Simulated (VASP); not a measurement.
# CaZr (Fm-3m) in VASP: relaxation of cell and atoms with PBE

Aim: the relaxation of cell and atoms of CaZr with PBE.

Program: VASP 6.6.1. These are calculated values, not measurements. Logs are shortened: lines on timing, memory, paths and dates and some standing lists are left out, and cuts for length are marked.

**1. The cell of the first run**

It takes space group Fm-3m (No. 225, cubic). The conventional cell has a = 5.683 Å, b = 5.683 Å, c = 5.683 Å, α = 90.00°, β = 90.00°, γ = 90.00°. Ca (site symmetry m-3m) has 6 Zr at 2.84 Å within 3.7 Å. Within 3.7 Å of Zr (site symmetry m-3m) lie 6 Ca at 2.84 Å.

The cell was generated, and may not be a known phase.

**2. Relaxation of cell and atoms, PBE**

Contents of INCAR:

```
SYSTEM = CaZr
  ALGO = Normal
  EDIFF = 1E-7
  EDIFFG = -0.04
  ENCUT = 500
  GGA = PE
  GGA_COMPAT = .FALSE.
  IBRION = 2
  ISIF = 3
  ISMEAR = 0
  LASPH = .TRUE.
  LCHARG = .FALSE.
  LREAL = .FALSE.
  LWAVE = .FALSE.
  NELM = 120
  NELMIN = 4
  NSW = 90
  PREC = Accurate
  SIGMA = 0.1
```

Contents of KPOINTS:

```
k-points
0
G
  6 6 6
  0 0 0
```

Contents of POSCAR:

```
CaZr
1.0
    0.0000000000      2.8413049300      2.8413049300
    2.8413049300      0.0000000000      2.8413049300
    2.8413049300      2.8413049300      0.0000000000
Ca Zr
1 1
Direct
    0.5000000000      0.5000000000      0.5000000000
    0.0000000000      0.0000000000      0.0000000000
```

Potentials or basis: VASP PAW PBE potentials, release 64 (Ca_sv, Zr_sv).

On the command line:

```sh
$ cat potpaw_PBE.64/Ca_sv/POTCAR potpaw_PBE.64/Zr_sv/POTCAR > POTCAR
$ mpirun -np 1 vasp_std > vasp.out
```

OUTCAR:

```text
SYSTEM = CaZr
   EDIFF = 1E-7
   EDIFFG = -0.04
   ENCUT = 500
   GGA = PE
   IBRION = 2
   ISIF = 3
   ISMEAR = 0
   LASPH = .TRUE.
   LREAL = .FALSE.
   NELM = 120
   NELMIN = 4
   NSW = 90
   PREC = Accurate

 ion  position               nearest neighbor table
   1  0.500  0.500  0.500-   2 2.84   2 2.84   2 2.84   2 2.84   2 2.84   2 2.84
   2  0.000  0.000  0.000-   1 2.84   1 2.84   1 2.84   1 2.84   1 2.84   1 2.84

  LATTYP: Found a face centered cubic cell.
 ALAT       =     5.6826098600

  Lattice vectors:

 A1 = (   0.0000000000,   2.8413049300,   2.8413049300)
 A2 = (   2.8413049300,   0.0000000000,   2.8413049300)
 A3 = (   2.8413049300,   2.8413049300,   0.0000000000)

Analysis of symmetry for initial positions (statically):
=====================================================================
 Subroutine PRICEL returns:
 Original cell was already a primitive cell.

 Routine SETGRP: Setting up the symmetry group for a
 face centered cubic supercell.

 Subroutine GETGRP returns: Found 48 space group operations
 (whereof 48 operations were pure point group operations)
 out of a pool of 48 trial point group operations.

The static configuration has the point symmetry O_h .

Analysis of symmetry for dynamics (positions and initial velocities):
=====================================================================
 Subroutine PRICEL returns:
 Original cell was already a primitive cell.

 Routine SETGRP: Setting up the symmetry group for a
 face centered cubic supercell.

 Subroutine GETGRP returns: Found 48 space group operations
 (whereof 48 operations were pure point group operations)
 out of a pool of 48 trial point group operations.

The dynamic configuration has the point symmetry O_h .

 Subroutine INISYM returns: Found 48 space group operations
 (whereof 48 operations are pure point group operations),
 and found     1 'primitive' translations

----------------------------------------------------------------------------------------

                                     Primitive cell

  volume of cell :      45.8758

  direct lattice vectors                    reciprocal lattice vectors
     0.000000000  2.841304930  2.841304930    -0.175975480  0.175975480  0.175975480
     2.841304930  0.000000000  2.841304930     0.175975480 -0.175975480  0.175975480
     2.841304930  2.841304930  0.000000000     0.175975480  0.175975480 -0.175975480

  length of vectors
     4.018211967  4.018211967  4.018211967     0.304798473  0.304798473  0.304798473

  position of ions in fractional coordinates (direct lattice)
     0.500000000  0.500000000  0.500000000
     0.000000000  0.000000000  0.000000000

  ion indices of the primitive-cell ions
   primitive index   ion index
                 1           1
                 2           2

----------------------------------------------------------------------------------------

 KPOINTS: k-points

Automatic generation of k-mesh.
 Grid dimensions read from file:
 generate k-points for:    6    6    6

 Generating k-lattice:

  Cartesian coordinates                     Fractional coordinates (reciprocal lattice)
    -0.029329247  0.029329247  0.029329247     0.166666667  0.000000000  0.000000000
     0.029329247 -0.029329247  0.029329247     0.000000000  0.166666667  0.000000000
     0.029329247  0.029329247 -0.029329247     0.000000000  0.000000000  0.166666667

  Length of vectors
     0.050799745  0.050799745  0.050799745

  Shift w.r.t. Gamma in fractional coordinates (k-lattice)
     0.000000000  0.000000000  0.000000000

 Subroutine IBZKPT returns following result:
 ===========================================

 Found     16 irreducible k-points:

 Following reciprocal coordinates:
            Coordinates               Weight
  0.000000  0.000000  0.000000      1.000000
  0.166667  0.000000  0.000000      8.000000
  0.333333  0.000000  0.000000      8.000000
  0.500000  0.000000  0.000000      4.000000
  0.166667  0.166667  0.000000      6.000000
  0.333333  0.166667  0.000000     24.000000
[... 8 lines left out ...]
 -0.333333  0.333333  0.166667     24.000000
 -0.333333  0.500000  0.166667     12.000000
   k-points           NKPTS =     16   k-points in BZ     NKDIM =     16   number of bands    NBANDS=     15
   number of dos      NEDOS =    301   number of ions     NIONS =      2
   total plane-waves  NPLWV =  27000
   dimension x,y,z NGX =    30 NGY =   30 NGZ =   30
   dimension x,y,z NGXF=    60 NGYF=   60 NGZF=   60
   ions per type =               1   1
   NGX,Y,Z   is equivalent  to a cutoff of  12.41, 12.41, 12.41 a.u.
   NGXF,Y,Z  is equivalent  to a cutoff of  24.82, 24.82, 24.82 a.u.
 SYSTEM =  CaZr
   PREC   = accura    normal or accurate (medium, high low for compatibility)
   ISTART =      0    job   : 0-new  1-cont  2-samecut
   ICHARG =      2    charge: 1-file 2-atom 10-const
   ISPIN  =      1    spin polarized calculation?
   LNONCOLLINEAR =      F non collinear calculations
   LSORBIT =      F    spin-orbit coupling
   LASPH  =      T    aspherical Exc in radial PAW
   ENCUT  =  500.0 eV  36.75 Ry    6.06 a.u.   7.33  7.33  7.33*2*pi/ulx,y,z
   NELM   =    120;   NELMIN=  4; NELMDL= -5     # of ELM steps
   EDIFF  = 0.1E-06   stopping-criterion for ELM
   LREAL  =      F    real-space projection
   EDIFFG = -.4E-01   stopping-criterion for IOM
   NSW    =     90    number of steps for IOM
   IBRION =      2    ionic relax: 0-MD 1-quasi-New 2-CG
   NFREE  =      1    steps in history (QN), initial steepest desc. (CG)
   ISIF   =      3    stress and relaxation
   ISYM   =      2    0-nonsym 1-usesym 2-fastsym
   POTIM  = 0.5000    time-step for ionic-motion
   TEBEG  =    0.0;   TEEND  =   0.0 temperature during run
   PSTRESS=    0.0 pullay stress
   NELECT =      22.0000    total number of electrons
   NUPDOWN=      -1.0000    fix difference up-down
   EMIN   =  10.00;   EMAX   =-10.00  energy-range for DOS
   EFERMI =   0.00;   METHOD = LEGACY
   ISMEAR =     0;   SIGMA  =   0.10  broadening in eV -4-tet -1-fermi 0-gaus
   EFERMI_NEDOS =   21; number of points for ismear=-14 and -15
   IALGO  =     38    algorithm
   IMIX   =      4    mixing-type and parameters
     AMIX     =   0.40;   BMIX     =  1.00
     AMIX_MAG =   1.60;   BMIX_MAG =  1.00
  volume/ion in A,a.u.               =      22.94       154.79
  Fermi-wavevector in a.u.,A,eV,Ry     =   1.281409  2.421513 22.340901  1.642010
  Thomas-Fermi vector in A             =   2.413781
   LORBIT       =      0    0 simple, 1 ext, 2 COOP (PROOUT), +10 PAW based schemes
   GGA     = PE    functional components
   LHFCALC =     F    Hartree Fock is set to
   AEXX    =    0.0000 exact exchange contribution
   IVDW    =     0    specifies the selected vdW correction
   LEPSILON=     F    determine dielectric tensor
   LRPA    =     F    only Hartree local field effects (RPA)
 conjugate gradient relaxation of ions
 non-spin polarized calculation
 Gauss-broadening in eV      SIGMA  =   0.10
  energy-cutoff  :      500.00
  volume of cell :       45.88
 maximum number of plane-waves:      1211
 NGX is ok and might be reduce to    30

--------------------------------------- Ionic step        1  -------------------------------------------

 number of electron      22.0000002 magnetization

 Free energy of the ion-electron system (eV)
  ---------------------------------------------------
  ext. energy  EPLUGINS =         0.00000000
  ---------------------------------------------------
  free energy    TOTEN  =        -7.24039495 eV

  energy without entropy =       -7.22446342  energy(sigma->0) =       -7.23242918

 E-fermi :   6.7897     XC(G=0): -10.4854

 val. band max:        6.7329339177   @ k =  -0.3333   0.1667   0.0000
 cond. band min:       6.8271399492   @ k =   0.3333   0.0000   0.0000
 fundamental gap:      0.0942060315
 Fermi energy:         6.7896503733

 k-point     1 :       0.0000    0.0000    0.0000
  band No.  band energies     occupation
      1     -42.2176      2.00000
      2     -33.3155      2.00000
      3     -20.3128      2.00000
      4     -20.3128      2.00000
      5     -20.3128      2.00000
      6     -14.4020      2.00000
      7     -14.4020      2.00000
      8     -14.4020      2.00000
      9       2.0268      2.00000
     10       5.7584      2.00000
     11       5.7584      2.00000
     12       5.7584      2.00000
     13       5.9533      2.00000
     14       5.9533      2.00000
     15      13.5032      0.00000

 k-point     2 :       0.1667    0.0000    0.0000
  band No.  band energies     occupation
      1     -42.2146      2.00000
      2     -33.3175      2.00000
      3     -20.3250      2.00000
      4     -20.3115      2.00000
      5     -20.3115      2.00000
      6     -14.4522      2.00000
      7     -14.4276      2.00000
      8     -14.4276      2.00000
      9       2.5674      2.00000
     10       5.6266      2.00000
     11       6.0935      2.00000
     12       6.0935      2.00000
     13       6.2974      2.00000
     14       6.2974      2.00000
     15      12.7048      0.00000
[... 335 lines left out ...]
 VOLUME and BASIS-vectors are now :
 -----------------------------------------------------------------------------
  energy-cutoff  :      500.00
  volume of cell :       62.04
      direct lattice vectors                 reciprocal lattice vectors
     0.000000000  3.142044851  3.142044851    -0.159132038  0.159132038  0.159132038
     3.142044851 -0.000000000  3.142044851     0.159132038 -0.159132038  0.159132038
     3.142044851  3.142044851 -0.000000000     0.159132038  0.159132038 -0.159132038

 POSITION                                       TOTAL-FORCE (eV/Angst)
 -----------------------------------------------------------------------------------
      3.14204      3.14204      3.14204         0.000000      0.000000     -0.000000
      0.00000      0.00000      0.00000         0.000000     -0.000000      0.000000
 -----------------------------------------------------------------------------------
    total drift:                                0.000000      0.000000      0.000000

  FREE ENERGIE OF THE ION-ELECTRON SYSTEM (eV)
  ---------------------------------------------------
  free  energy   TOTEN  =        -7.7505713108 eV

  energy  without entropy=       -7.7184820537  energy(sigma->0) =       -7.73452668

--------------------------------------- Ionic step        4  -------------------------------------------

 number of electron      22.0000002 magnetization

 Free energy of the ion-electron system (eV)
  ---------------------------------------------------
  ext. energy  EPLUGINS =         0.00000000
  ---------------------------------------------------
  free energy    TOTEN  =        -7.75108953 eV

  energy without entropy =       -7.71940010  energy(sigma->0) =       -7.73524482

 E-fermi :   4.5031     XC(G=0):  -9.2842

 val. band max:        4.5003645728   @ k =   0.3333   0.1667   0.0000
 cond. band min:       4.5136069137   @ k =   0.5000   0.1667   0.0000
 fundamental gap:      0.0132423409
 Fermi energy:         4.5030852329

 k-point     1 :       0.0000    0.0000    0.0000
  band No.  band energies     occupation
      1     -44.9233      2.00000
      2     -36.1164      2.00000
      3     -22.9507      2.00000
      4     -22.9507      2.00000
      5     -22.9507      2.00000
      6     -17.1683      2.00000
      7     -17.1683      2.00000
      8     -17.1683      2.00000
      9       0.1128      2.00000
     10       4.0487      2.00000
     11       4.0487      2.00000
     12       4.0487      2.00000
     13       4.0988      2.00000
     14       4.0988      2.00000
     15       9.8104      0.00000

 k-point     2 :       0.1667    0.0000    0.0000
  band No.  band energies     occupation
      1     -44.9228      2.00000
      2     -36.1163      2.00000
      3     -22.9558      2.00000
      4     -22.9508      2.00000
      5     -22.9508      2.00000
      6     -17.1832      2.00000
      7     -17.1746      2.00000
      8     -17.1746      2.00000
      9       0.5189      2.00000
     10       3.9170      2.00000
     11       4.2300      1.99989
     12       4.2300      1.99989
     13       4.3491      1.97056
     14       4.3491      1.97056
     15       9.2034      0.00000
[... 263 lines left out ...]
 VOLUME and BASIS-vectors are now :
 -----------------------------------------------------------------------------
  energy-cutoff  :      500.00
  volume of cell :       61.44
      direct lattice vectors                 reciprocal lattice vectors
     0.000000000  3.131966641  3.131966641    -0.159644101  0.159644101  0.159644101
     3.131966641 -0.000000000  3.131966641     0.159644101 -0.159644101  0.159644101
     3.131966641  3.131966641 -0.000000000     0.159644101  0.159644101 -0.159644101

 POSITION                                       TOTAL-FORCE (eV/Angst)
 -----------------------------------------------------------------------------------
      3.13197      3.13197      3.13197         0.000000     -0.000000     -0.000000
      0.00000      0.00000      0.00000        -0.000000      0.000000      0.000000
 -----------------------------------------------------------------------------------
    total drift:                                0.000000      0.000000      0.000000

  FREE ENERGIE OF THE ION-ELECTRON SYSTEM (eV)
  ---------------------------------------------------
  free  energy   TOTEN  =        -7.7510895304 eV

  energy  without entropy=       -7.7194001006  energy(sigma->0) =       -7.73524482

 reached required accuracy - stopping structural energy minimisation
```

Wall time 50 s (1 thread of Intel Xeon (Emerald Rapids), shared host); peak memory 0.17 GiB.

Results:

```yaml
Free_energy: -7.7511 eV
Relaxed_volume: 30.72 Å³/atom
Relaxed_cell: a = 4.429 Å, b = 4.429 Å, c = 4.429 Å, α = 60.00°, β = 60.00°, γ = 60.00°
Space_group_after_relaxing_to_0.1_Å: Fm-3m (No. 225)
Energy_gained_by_relaxing: 255.3 meV/atom
Ionic_steps: 4
Pressure_after_relaxing: 0.0 GPa
Band_gap_on_the_k_mesh: zero (bands 11 and 12 overlap by 0.76 eV)
```

Step by step:
```tsv
step	energy change (eV)	largest force (eV/Å)	pressure (GPa)	volume (Å³)
1	0.0000	0.0000	13.16	45.88
2	-0.5055	0.0000	0.90	59.56
3	-0.5102	0.0000	-0.27	62.04
4	-0.5107	0.0000	-0.01	61.44
```

Final structure:
```
Ca Zr
1.0
     0.00000    3.13197    3.13197
     3.13197    0.00000    3.13197
     3.13197    3.13197    0.00000
Ca Zr
1 1
Direct
  0.50000 0.50000 0.50000
  0.00000 0.00000 0.00000
```

Levels at points of the mesh, in eV from the Fermi level:
```tsv
k point	band 9	band 10	band 11	band 12	band 13	band 14
(0.00, 0.00, 0.00)	-4.39	-0.45	-0.45	-0.45	-0.40	-0.40
(0.50, 0.00, 0.00)	-1.91	-1.15	0.31	0.31	1.56	1.56
(0.50, 0.50, 0.00)	-1.66	-1.54	0.04	0.23	0.51	1.83
```

Caveat: the volume moved by over 15 % at a fixed basis, so the end points are rough.
